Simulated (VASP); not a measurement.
Input of a VASP 6.6.1 run:

Contents of POSCAR:

```
TaGaCoPd
1.0
   -0.0510480000      2.9347680000      3.1021660000
    2.9355810000     -0.0774860000      3.1286050000
    2.9345470000      2.9601730000     -0.0764520000
Co Pd Ga Ta
1 1 1 1
Direct
    0.2587310000      0.2515960000      0.2524690000
    0.7524860000      0.7739700000      0.7256260000
    0.9648380000      0.0286170000      0.9949430000
    0.4856800000      0.4875140000      0.5050690000
```

The input INCAR.step1:

```
SYSTEM = TaGaCoPd
ALGO     = Normal         ! electronic algorithm
EDIFF    = 1E-5           ! SCF threshold, eV
ENCUT    = 580            ! plane-wave cutoff, eV
GGA      = PE             ! functional
GGA_COMPAT= .False.      
ISMEAR   = -1             ! smearing method
ISPIN    = 2              ! spin polarisation
LASPH    = .True.         ! aspherical terms in the spheres
LCHARG   = .False.        ! write CHGCAR
LDAU     = .True.         ! DFT+U
LDAUJ    = 0 0 0 0      
LDAUL    = 2 -1 -1 -1     ! shell
LDAUTYPE = 2            
LDAUU    = 4.87 0 0 0     ! U, eV
LMAXMIX  = 4              ! l up to which the mixer works
LREAL    = .False.        ! projectors in reciprocal space
LWAVE    = .True.         ! write WAVECAR
MAGMOM   = 3 1 0 0        ! initial moments
NBANDS   = 42             ! bands
NELM     = 200            ! most SCF steps
PREC     = Accurate       ! precision mode
SIGMA    = 0.0137         ! smearing width, eV
```

The input INCAR.step2:

```
SYSTEM = TaGaCoPd
ALGO     = Normal         ! electronic algorithm
EDIFF    = 1E-6           ! SCF threshold, eV
ENCUT    = 580            ! plane-wave cutoff, eV
GGA_COMPAT= .False.      
ISIF     = 2              ! what is computed and relaxed
ISMEAR   = -1             ! smearing method
ISPIN    = 2              ! spin polarisation
ISTART   = 1            
LASPH    = .True.         ! aspherical terms in the spheres
LCHARG   = .False.        ! write CHGCAR
LDAU     = .True.         ! DFT+U
LDAUJ    = 0 0 0 0      
LDAUL    = 2 -1 -1 -1     ! shell
LDAUPRINT= 1            
LDAUTYPE = 2            
LDAUU    = 4.87 0 0 0     ! U, eV
LMAXMIX  = 4              ! l up to which the mixer works
LMIXTAU  = .True.       
LORBIT   = 11             ! projections on sites
LREAL    = .False.        ! projectors in reciprocal space
LWAVE    = .False.        ! write WAVECAR
MAGMOM   = 3 1 0 0        ! initial moments
METAGGA  = R2SCAN         ! meta-GGA
NBANDS   = 42             ! bands
NELM     = 200            ! most SCF steps
PREC     = Accurate       ! precision mode
SIGMA    = 0.0137         ! smearing width, eV
```

File KPOINTS:

```
Automatic mesh
0
Gamma
  5 5 5
  0.5 0.5 0.5
```

Potentials or basis: VASP PAW PBE potentials, release 64 (Co_sv, Pd_sv_GW, Ga_d, Ta_sv_GW).

Launch:

```sh
$ cat potpaw_PBE.64/Co_sv/POTCAR potpaw_PBE.64/Pd_sv_GW/POTCAR potpaw_PBE.64/Ga_d/POTCAR potpaw_PBE.64/Ta_sv_GW/POTCAR > POTCAR
$ cp INCAR.step1 INCAR
$ mpirun -np 1 vasp_std > vasp.out
$ cp INCAR.step2 INCAR
$ mpirun -np 1 vasp_std > vasp.out
```

Task: Estimate the net moment.

Result: 1.93 μB per cell.

Task: What does it give for the site moments?

Result: Co +1.92; Pd +0.07; Ga +0.01; Ta -0.05 μB.

Task: Estimate the pressure.

Result: 14.1 GPa.

Stress tensor (GPa, compression positive):
```
15.40  0.79  5.14
 0.79 14.68  5.15
 5.14  5.15 12.28
```

Caveat: the cell stands under pressure; the PAW data sets were made with another functional, which shifts forces and pressure a little; the U is typed as a test and isn't derived for this compound. The state reached can hang on the start; a lower one may exist.

Run time: the r2SCAN+U single point behind this (4 atoms in its input) took 20 min of wall time on one MPI rank of Intel Xeon 6975P-C (Granite Rapids). The host was shared with other jobs.
